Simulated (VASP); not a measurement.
Input of a VASP 6.6.1 run:

File INCAR:

```
SYSTEM = Ga2SbN
PREC = Accurate
ENCUT = 600
EDIFF = 1E-6
ISMEAR = -1
SIGMA = 0.02
LREAL = .False.
LASPH = .True.
NELM = 120
ALGO = Normal
ISIF = 2
LWAVE = .False.
LCHARG = .True.
GGA = PE
LELF = .True.
LVHAR = .True.
NBANDS = 26
GGA_COMPAT = .False.
```

The input KPOINTS:

```
Automatic mesh
0
Gamma
  3 3 3
  0 0 0
```

Contents of POSCAR:

```
Ga2SbN
1.0
    3.6907761344      0.0000000000      0.0000000000
   -1.8453880672      3.1963058920      0.0000000000
    0.0000000000      0.0000000000      6.5164633304
N Sb Ga
1 1 2
Direct
    0.6666666667      0.3333333333     -0.0022950798
    0.3333333333      0.6666666667      0.4852780930
    0.6666666667      0.3333333333      0.7012747749
    0.3333333333      0.6666666667      0.0657422120
```

Potentials or basis: VASP PAW PBE potentials, release 64 (N, Sb, Ga_d).

The run is started by

```bash
$ cat potpaw_PBE.64/N/POTCAR potpaw_PBE.64/Sb/POTCAR potpaw_PBE.64/Ga_d/POTCAR > POTCAR
$ mpirun -np 1 vasp_std > vasp.out
```

**Question.** Estimate the band gap on the k mesh.

**Answer.** Zero (bands 18 and 19 overlap by 1.18 eV).

**Question.** Estimate the largest force.

**Answer.** 0.376 eV/Å.

Stress tensor (GPa, compression positive):
```
3.38 0.00 0.00
0.00 3.38 0.00
0.00 0.00 3.70
```

Caveat: the k points lie up to 0.66 Å⁻¹ apart, too coarse for converged energies and pressures of a metal; spin-orbit coupling is left out, which moves the levels of the heavy elements.

Cost: the PBE single point behind this (4 atoms in its input) needed 27 s of wall time on one MPI rank of Intel Xeon 8481C. The host was shared with other jobs.
